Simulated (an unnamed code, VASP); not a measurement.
# One calculation of MnAs, two programs

```
Mn As
1.0
     3.71720    0.00000    0.00000
    -1.85860    3.21919    0.00000
     0.00000    0.00000    5.70440
Mn As
2 2
Direct
  0.00000 0.00000 0.00000
  0.00000 0.00000 0.50000
  0.33333 0.66667 0.25000
  0.66667 0.33333 0.75000
```

Alike in both runs: task single point; functional PBE; k mesh 14 × 14 × 8; occupations gaussian, width 0.05 eV; collinear spin; Hubbard terms Mn d U = 4.0 eV.

|  | VASP | unnamed code |
| --- | --- | --- |
| version | VASP 6.6.1 | unnamed code |
| potentials or method | VASP PAW PBE potentials, release 64 (Mn_pv, As) | scalar-relativistic, plane waves, PAW |
| plane-wave cutoff (eV) | 520 | 420 |
| valence electrons in the cell | 36 | 60 |

The unnamed code gave:

| Item | Value |
| --- | --- |
| gap on the k mesh at the Fermi level (eV) | none |
| pressure (GPa) | 13.7 |
| traceless stress, the component that is largest in VASP (GPa) | 1.29 |
| net moment per atom (μB) | 2.00 |
| size of the moment on the site where the two differ most (μB) | 4.06 |

Q: Estimate VASP's values.

A: gap on the k mesh at the Fermi level (eV): none; pressure (GPa): 12.6; traceless stress, the component that is largest in VASP (GPa): 1.42; net moment per atom (μB): 1.99; size of the moment on the site where the two differ most (μB): 4.14.

Site moments also hang on the region over which each program counts them. The programs project onto different local orbitals, so the same U acts differently, and such runs can settle in different states. A gap of «none» marks a metal or a gap that the smearing closes. VASP's potentials hold 36 valence electrons a cell and the unnamed code's 60, so a difference there can come from the potentials and not from the codes. The unnamed code's warnings: filled band counts differ across k points.

Run times:

- unnamed code: 26 s of wall time on 4 threads of an Intel Xeon Platinum 8375C (Ice Lake), started by `dft run input.yaml --threads 4 --pin off --max-ram 8192MiB --backend cpu --events-out ev --progress --plain --runs-dir out`.

Each time is that of a single run on a host shared with other jobs, which can slow it. A time includes anything else that the run computed. The unnamed code was a development build.
